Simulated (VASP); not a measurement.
A run of VASP 6.6.1 is set up as follows.

File INCAR:

```
SYSTEM = Mo
ALGO = Normal
EDIFF = 1E-6
ENCUT = 500
GGA = CA
GGA_COMPAT = .FALSE.
ISIF = 2
ISMEAR = -1
LASPH = .TRUE.
LCHARG = .FALSE.
LREAL = .FALSE.
LWAVE = .FALSE.
NBANDS = 13
NELM = 120
PREC = Accurate
SIGMA = 0.1
```

File KPOINTS:

```
k-points
0
G
  11 11 11
  0 0 0
```

POSCAR

```
Mo
1.0
    2.7355100000      0.0000000000      0.0000000000
   -1.3677550000      2.3690210000      0.0000000000
    0.0000000000      0.0000000000      2.5551810000
Mo
1
Direct
    0.0000000000      0.0000000000      0.5000000000
```

Potentials or basis: VASP PAW LDA potentials, release 64 (Mo_sv).

Command:

```console
$ cat potpaw_LDA.64/Mo_sv/POTCAR > POTCAR
$ mpirun -np 1 vasp_std > vasp.out
```

What does it give for the band gap on the k mesh?

Zero (bands 7 and 8 overlap by 1.84 eV).

Predict the pressure.

-7.9 GPa.

Stress tensor (GPa, compression positive):
```
 -3.75   0.00   0.00
  0.00  -3.75   0.00
  0.00   0.00 -16.29
```

Caveat: the stress differs along the axes, from -16 to -4 GPa.

The LDA single point behind this took 23 s of wall time on one MPI rank of Intel Xeon (Emerald Rapids). The host was shared with other jobs, which can slow a run.
